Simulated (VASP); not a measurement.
# AcCuGe (P-6m2) in VASP: further runs, part 2 of 2

VASP 6.6.1. The steps go on from the part before.

### 4 Relaxation of shape and atoms at fixed volume, LDA

This run uses another cell than the first one, of 22.28 Å³/atom.

Contents of INCAR:

```
PREC = Accurate
ENCUT = 600
EDIFF = 1E-7
ISMEAR = 0
SIGMA = 0.05
LREAL = F
LASPH = T
NELM = 100
ALGO = Normal
ISIF = 4
LWAVE = F
LCHARG = F
GGA = CA
IBRION = 2
NSW = 60
EDIFFG = -0.01
```

Contents of KPOINTS:

```
Automatic mesh
0
Gamma
  8 8 8
```

Contents of POSCAR:

```
AcCuGe
1.0
    4.2245564539      0.0000000000      0.0000000000
   -2.1122782269      3.6585732088      0.0000000000
    0.0000000000      0.0000000000      4.3239456330
Ac Cu Ge
1 1 1
Direct
    0.0000000000      0.0000000000      0.0000000000
    0.6666666667      0.3333333333      0.5000000000
    0.3333333333      0.6666666667      0.5000000000
```

Potentials or basis: VASP PAW LDA potentials, release 64 (Ac, Cu, Ge_d).

Launch:

```console
cat potpaw_LDA.64/Ac/POTCAR potpaw_LDA.64/Cu/POTCAR potpaw_LDA.64/Ge_d/POTCAR > POTCAR
mpirun -np 1 vasp_std > vasp.out
```

OUTCAR:

```text
PREC = Accurate
   ENCUT = 600
   EDIFF = 1E-7
   ISMEAR = 0
   LREAL = F
   LASPH = T
   NELM = 100
   ISIF = 4
   GGA = CA
   IBRION = 2
   NSW = 60
   EDIFFG = -0.01

 ion  position               nearest neighbor table
   1  0.000  0.000  0.000-   3 3.26   3 3.26   3 3.26   3 3.26   3 3.26   3 3.26
   2  0.667  0.333  0.500-   3 2.44   3 2.44   3 2.44
   3  0.333  0.667  0.500-   2 2.44   2 2.44   2 2.44   1 3.26   1 3.26   1 3.26   1 3.26   1 3.26
                             1 3.26

  LATTYP: Found a hexagonal cell.
 ALAT       =     4.2245564539
 C/A-ratio  =     1.0235265359

  Lattice vectors:

 A1 = (   4.2245564539,   0.0000000000,   0.0000000000)
 A2 = (  -2.1122782269,   3.6585732088,   0.0000000000)
 A3 = (   0.0000000000,   0.0000000000,   4.3239456330)

Analysis of symmetry for initial positions (statically):
=====================================================================
 Subroutine PRICEL returns:
 Original cell was already a primitive cell.

 Routine SETGRP: Setting up the symmetry group for a
 hexagonal supercell.

 Subroutine GETGRP returns: Found 12 space group operations
 (whereof 12 operations were pure point group operations)
 out of a pool of 24 trial point group operations.

The static configuration has the point symmetry D_3h.

Analysis of symmetry for dynamics (positions and initial velocities):
=====================================================================
 Subroutine PRICEL returns:
 Original cell was already a primitive cell.

 Routine SETGRP: Setting up the symmetry group for a
 hexagonal supercell.

 Subroutine GETGRP returns: Found 12 space group operations
 (whereof 12 operations were pure point group operations)
 out of a pool of 24 trial point group operations.

The dynamic configuration has the point symmetry D_3h.

 Subroutine INISYM returns: Found 12 space group operations
 (whereof 12 operations are pure point group operations),
 and found     1 'primitive' translations

----------------------------------------------------------------------------------------

                                     Primitive cell

  volume of cell :      66.8303

  direct lattice vectors                    reciprocal lattice vectors
     4.224556454  0.000000000  0.000000000     0.236711241  0.136665299  0.000000000
    -2.112278227  3.658573209  0.000000000     0.000000000  0.273330597  0.000000000
     0.000000000  0.000000000  4.323945633     0.000000000  0.000000000  0.231270253

  length of vectors
     4.224556454  4.224556454  4.323945633     0.273330597  0.273330597  0.231270253

  position of ions in fractional coordinates (direct lattice)
     0.000000000  0.000000000  0.000000000
     0.666666667  0.333333333  0.500000000
     0.333333333  0.666666667  0.500000000

  ion indices of the primitive-cell ions
   primitive index   ion index
                 1           1
                 2           2
                 3           3

----------------------------------------------------------------------------------------

 KPOINTS: Automatic mesh

Automatic generation of k-mesh.
 Grid dimensions read from file:
 generate k-points for:    8    8    8

 Generating k-lattice:

  Cartesian coordinates                     Fractional coordinates (reciprocal lattice)
     0.029588905  0.017083162  0.000000000     0.125000000  0.000000000  0.000000000
     0.000000000  0.034166325  0.000000000     0.000000000  0.125000000  0.000000000
     0.000000000  0.000000000  0.028908782     0.000000000  0.000000000  0.125000000

  Length of vectors
     0.034166325  0.034166325  0.028908782

  Shift w.r.t. Gamma in fractional coordinates (k-lattice)
     0.000000000  0.000000000  0.000000000

 Subroutine IBZKPT returns following result:
 ===========================================

 Found     50 irreducible k-points:

 Following reciprocal coordinates:
            Coordinates               Weight
  0.000000  0.000000  0.000000      1.000000
  0.125000  0.000000  0.000000      6.000000
  0.250000  0.000000  0.000000      6.000000
  0.375000  0.000000  0.000000      6.000000
  0.500000  0.000000  0.000000      3.000000
  0.125000  0.125000  0.000000      6.000000
[... 16 lines left out ...]
  0.250000  0.000000  0.250000     12.000000
  0.375000  0.000000  0.250000     12.000000
 [... further k-points ...]
   k-points           NKPTS =     50   k-points in BZ     NKDIM =     50   number of bands    NBANDS=     22
   number of dos      NEDOS =    301   number of ions     NIONS =      3
   total plane-waves  NPLWV =  46656
   dimension x,y,z NGX =    36 NGY =   36 NGZ =   36
   dimension x,y,z NGXF=    72 NGYF=   72 NGZF=   72
   ions per type =               1   1   1
   NGX,Y,Z   is equivalent  to a cutoff of  14.17, 14.17, 13.84 a.u.
   NGXF,Y,Z  is equivalent  to a cutoff of  28.33, 28.33, 27.68 a.u.
 SYSTEM =  unknown system
   PREC   = accura    normal or accurate (medium, high low for compatibility)
   ISTART =      0    job   : 0-new  1-cont  2-samecut
   ICHARG =      2    charge: 1-file 2-atom 10-const
   ISPIN  =      1    spin polarized calculation?
   LNONCOLLINEAR =      F non collinear calculations
   LSORBIT =      F    spin-orbit coupling
   LASPH  =      T    aspherical Exc in radial PAW
   ENCUT  =  600.0 eV  44.10 Ry    6.64 a.u.   8.44  8.44  8.64*2*pi/ulx,y,z
   NELM   =    100;   NELMIN=  2; NELMDL= -5     # of ELM steps
   EDIFF  = 0.1E-06   stopping-criterion for ELM
   LREAL  =      F    real-space projection
   EDIFFG = -.1E-01   stopping-criterion for IOM
   NSW    =     60    number of steps for IOM
   IBRION =      2    ionic relax: 0-MD 1-quasi-New 2-CG
   NFREE  =      1    steps in history (QN), initial steepest desc. (CG)
   ISIF   =      4    stress and relaxation
   ISYM   =      2    0-nonsym 1-usesym 2-fastsym
   POTIM  = 0.5000    time-step for ionic-motion
   TEBEG  =    0.0;   TEEND  =   0.0 temperature during run
   PSTRESS=    0.0 pullay stress
   NELECT =      36.0000    total number of electrons
   NUPDOWN=      -1.0000    fix difference up-down
   EMIN   =  10.00;   EMAX   =-10.00  energy-range for DOS
   EFERMI =   0.00;   METHOD = LEGACY
   ISMEAR =     0;   SIGMA  =   0.05  broadening in eV -4-tet -1-fermi 0-gaus
   EFERMI_NEDOS =   21; number of points for ismear=-14 and -15
   IALGO  =     38    algorithm
   IMIX   =      4    mixing-type and parameters
     AMIX     =   0.40;   BMIX     =  1.00
     AMIX_MAG =   1.60;   BMIX_MAG =  1.00
  volume/ion in A,a.u.               =      22.28       150.33
  Fermi-wavevector in a.u.,A,eV,Ry     =   1.332042  2.517195 24.141311  1.774336
  Thomas-Fermi vector in A             =   2.461007
   LORBIT       =      0    0 simple, 1 ext, 2 COOP (PROOUT), +10 PAW based schemes
   GGA     = CA    functional components
   LHFCALC =     F    Hartree Fock is set to
   AEXX    =    0.0000 exact exchange contribution
   IVDW    =     0    specifies the selected vdW correction
   LEPSILON=     F    determine dielectric tensor
   LRPA    =     F    only Hartree local field effects (RPA)
 conjugate gradient relaxation of ions
 non-spin polarized calculation
 Gauss-broadening in eV      SIGMA  =   0.05
  energy-cutoff  :      600.00
  volume of cell :       66.83
 maximum number of plane-waves:      2262
 NGX is ok and might be reduce to    36
   NGX = 17   NGY = 17   NGZ = 17

 number of electron      35.9999996 magnetization

 Free energy of the ion-electron system (eV)
  ---------------------------------------------------
  ext. energy  EPLUGINS =         0.00000000
  ---------------------------------------------------
  free energy    TOTEN  =       -16.34662095 eV

  energy without entropy =      -16.34498098  energy(sigma->0) =      -16.34580097

 E-fermi :   7.0241     XC(G=0): -11.2026

 val. band max:        7.0088969420   @ k =   0.5000   0.0000   0.1250
 cond. band min:       7.0451606128   @ k =   0.3750   0.0000   0.0000
 fundamental gap:      0.0362636707
 Fermi energy:         7.0241380656

 k-point     1 :       0.0000    0.0000    0.0000
  band No.  band energies     occupation
      1     -27.7044      2.00000
      2     -16.6828      2.00000
      3     -16.6828      2.00000
      4     -16.6793      2.00000
      5     -16.6763      2.00000
      6     -16.6763      2.00000
[... 14 lines left out ...]
     21      10.9061      0.00000
     22      10.9061      0.00000
[... 552 lines left out ...]
  band No.  band energies     occupation
      1     -27.6692      2.00000
      2     -16.6845      2.00000
      3     -16.6799      2.00000
      4     -16.6780      2.00000
      5     -16.6779      2.00000
      6     -16.6754      2.00000
[... 14 lines left out ...]
     21      10.7348      0.00000
     22      10.8657      0.00000

 [... further k-points ...]
[... 5 lines left out ...]
  --------------------------------------------------------------------------------------
  -------------------------------------------------------------------------------------
  Total        0.2415365      0.2415365      0.2548069      0.0000000      0.0000000      0.0000000
  in kB        5.7905559      5.7905559      6.1086979      0.0000000      0.0000000      0.0000000
  external PRESSURE =       5.8966032 kB  Pullay stress =       0.0000000 kB

 VOLUME and BASIS-vectors are now :
 -----------------------------------------------------------------------------
  energy-cutoff  :      600.00
  volume of cell :       66.83
      direct lattice vectors                 reciprocal lattice vectors
     4.224556454  0.000000000  0.000000000     0.236711241  0.136665299  0.000000000
    -2.112278227  3.658573209  0.000000000     0.000000000  0.273330597  0.000000000
     0.000000000  0.000000000  4.323945633     0.000000000  0.000000000  0.231270253

 POSITION                                       TOTAL-FORCE (eV/Angst)
 -----------------------------------------------------------------------------------
      0.00000      0.00000      0.00000        -0.000000     -0.000000      0.000000
      2.11228      1.21952      2.16197        -0.000000     -0.000000      0.000000
     -0.00000      2.43905      2.16197         0.000000      0.000000      0.000000
 -----------------------------------------------------------------------------------
    total drift:                               -0.000001      0.000001     -0.000000

  FREE ENERGIE OF THE ION-ELECTRON SYSTEM (eV)
  ---------------------------------------------------
  free  energy   TOTEN  =       -16.3466209540 eV

  energy  without entropy=      -16.3449809820  energy(sigma->0) =      -16.34580097

 reached required accuracy - stopping structural energy minimisation
```

OSZICAR:

```text
N       E                     dE             d eps       ncg     rms          rms(c)
DAV:   1     0.348615442320E+03    0.34862E+03   -0.18304E+04  2320   0.340E+03
DAV:   2     0.386351772654E+02   -0.30998E+03   -0.30531E+03  2272   0.684E+02
DAV:   3    -0.149553905336E+02   -0.53591E+02   -0.52642E+02  2778   0.213E+02
DAV:   4    -0.184895418199E+02   -0.35342E+01   -0.35082E+01  3912   0.579E+01
DAV:   5    -0.186175052389E+02   -0.12796E+00   -0.12784E+00  3112   0.864E+00    0.234E+01
DAV:   6    -0.213346015528E+02   -0.27171E+01   -0.76053E+01  2690   0.184E+02    0.141E+01
DAV:   7    -0.165309694082E+02    0.48036E+01   -0.19062E+01  2946   0.824E+01    0.662E+00
DAV:   8    -0.171715340976E+02   -0.64056E+00   -0.93376E+00  3488   0.557E+01    0.996E+00
DAV:   9    -0.163221447067E+02    0.84939E+00   -0.43371E+00  3152   0.409E+01    0.118E+00
DAV:  10    -0.163614668986E+02   -0.39322E-01   -0.29237E-01  3390   0.653E+00    0.102E+00
DAV:  11    -0.163465796799E+02    0.14887E-01   -0.11094E-01  3636   0.696E+00    0.197E-01
DAV:  12    -0.163466453863E+02   -0.65706E-04   -0.10107E-02  3386   0.177E+00    0.697E-02
DAV:  13    -0.163466179611E+02    0.27425E-04   -0.10411E-03  3380   0.483E-01    0.118E-02
DAV:  14    -0.163466214269E+02   -0.34658E-05   -0.60083E-05  3646   0.623E-02    0.715E-03
DAV:  15    -0.163466209538E+02    0.47306E-06   -0.62244E-06  3294   0.396E-02    0.414E-03
DAV:  16    -0.163466210297E+02   -0.75886E-07   -0.12857E-06  2756   0.196E-02    0.209E-03
DAV:  17    -0.163466209540E+02    0.75676E-07   -0.30968E-07  2336   0.136E-02
   1 F= -.16346621E+02 E0= -.16345801E+02  d E =-.163466E+02
```

Wall time 75 s (1 thread of Intel Xeon Platinum 8488C (Sapphire Rapids), shared host); peak memory 0.27 GiB.

Results:

- Free energy: -16.3466 eV
- Pressure after relaxing: 0.6 GPa
- Band gap on the k mesh: zero (bands 18 and 19 overlap by 1.03 eV)

Final structure:
```xyz
3
Lattice="4.2246 0.0000 0.0000 -2.1123 3.6586 0.0000 0.0000 0.0000 4.3239" Properties=species:S:1:pos:R:3 pbc="T T T"
Ac    0.0000    0.0000    0.0000
Cu    2.1123    1.2195    2.1620
Ge    0.0000    2.4390    2.1620
```

Levels at points of the mesh, in eV from the Fermi level:
```csv
k point,band 16,band 17,band 18,band 19,band 20,band 21
"(0.00, 0.00, 0.00)",-0.28,-0.28,-0.10,0.07,1.03,3.88
"(0.50, 0.00, 0.00)",-3.16,-0.82,-0.44,-0.15,2.60,3.78
"(0.00, 0.00, 0.50)",-3.10,0.88,0.88,1.98,1.98,2.12
"(0.50, 0.00, 0.50)",-2.90,-1.86,-1.60,0.61,3.03,4.68
```

Caveat: spin-orbit coupling is left out, which moves the levels of the heavy elements.

### 5 Summary

```csv
task,cell,k mesh,cutoff (eV),gap on the mesh (eV),pressure (GPa)
single point,"a = 4.364, b = 4.364, c = 4.700 Å, angles 90.0, 90.0, 120.0°, 3 atoms",6 × 6 × 4,520,none,-8.4
single point,"a = 4.221, b = 4.221, c = 4.331 Å, angles 90.0, 90.0, 120.0°, 3 atoms",8 × 8 × 8,520,none,0.6
relaxation of shape and atoms at fixed volume,"relaxed from a = 4.225, b = 4.225, c = 4.324 Å, angles 90.0, 90.0, 120.0°, 3 atoms",8 × 8 × 8,600,none,0.6
```

Alike in all rows: level LDA; potentials or basis VASP PAW LDA potentials, release 64 (Ac, Cu, Ge_d); no spin polarisation; smearing gaussian 0.05 eV.

Caveats: spin-orbit coupling is left out, which moves the levels of the heavy elements; the cell stands under tension (at least some runs).

Total energies depend on the potentials used, so only differences within one code and one set of settings carry meaning.

The gap in the log of VASP goes by the Fermi energy; the results here count the filled bands.